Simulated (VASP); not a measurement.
Crystal: Pd2Au.

```xyz
12
Lattice="-4.0166 -4.0166 0.0000 0.0000 4.0166 4.0166 -4.0166 4.0166 -4.0166" Properties=species:S:1:pos:R:3 pbc="T T T"
Pd   -6.0202    0.0210   -1.9881
Pd   -4.0255    2.0024   -2.0271
Pd   -4.0115   -0.0032    0.0326
Pd   -1.9898    2.0175    0.0160
Pd   -6.0144    2.0143    0.0029
Pd   -4.0513    3.9987    0.0138
Pd   -4.0171    1.9956    2.0205
Pd   -2.0302    3.9959    2.0154
Au   -2.0158   -1.9778   -0.0083
Au   -4.0119    8.0110   -0.0077
Au   -2.0181   -0.0135    2.0036
Au   -0.0365    2.0169    2.0047
```

* Program: VASP 6.6.1
* Task: relaxation of cell and atoms
* Functional: r2SCAN
* Potentials or basis: VASP PAW PBE potentials, release 64 (Pd, Au)
* Cutoff: 600 eV
* k mesh: 3 × 3 × 2, shifted
* Occupations: gaussian, width 0.1 eV
* Spin: no spin polarisation

At the start: pressure -4.5 GPa; volume 16.20 Å³/atom.

Task: Where does the relaxation end?

Result: Over 10 steps the energy falls by 16.2 meV/atom and the volume is 15.73 Å³/atom (-2.9 %); space group P-3m1 (No. 164, to 0.1 Å) before and after.

The path:
```
step  energy change (eV)  largest force (eV/Å)  pressure (GPa)  volume (Å³)
   1              0.0000                0.6134           -4.49       194.40
   2             -0.0149                0.3309            7.51       181.91
   3             -0.1317                0.4935            1.20       187.74
   4             -0.1865                0.1494            0.41       188.39
   5             -0.1888                0.1595            0.27       188.56
   6             -0.1918                0.0615           -0.41       189.26
   7             -0.1918                0.0637           -0.38       189.22
   8             -0.1931                0.0800            0.17       188.62
   9             -0.1932                0.0709            0.11       188.71
  10             -0.1939                0.0315            0.05       188.77
```

Final structure:
```
CELL_PARAMETERS angstrom
-3.96157 -3.96165 0.00005
-0.00043 3.96203 3.96216
-4.00863 4.00876 -4.00843
ATOMIC_POSITIONS crystal
Pd 0.83471 0.16812 0.66261
Pd 0.33466 0.16778 0.66279
Pd 0.66841 0.33522 0.33720
Pd 0.16834 0.33489 0.33717
Pd 0.83495 0.66795 0.66264
Pd 0.33527 0.66810 0.66276
Pd 0.66848 0.83506 0.33721
Pd 0.16851 0.83485 0.33717
Au 0.50156 0.00101 0.00036
Au 0.00127 0.00037 0.99962
Au 0.50141 0.50039 0.99980
Au 0.00192 0.50113 0.00016
```

Caveat: the k points lie up to 0.45 Å⁻¹ apart in the final cell; the PAW data sets were made with another functional, which shifts forces and pressure a little.

The r2SCAN cell relaxation behind this (12 atoms in its input) took 46 min of wall time on 4 MPI ranks of virtual AMD Turin. The command was `mpirun -np 4 vasp_std > vasp.out`. The host was shared with other jobs, which can slow a run.
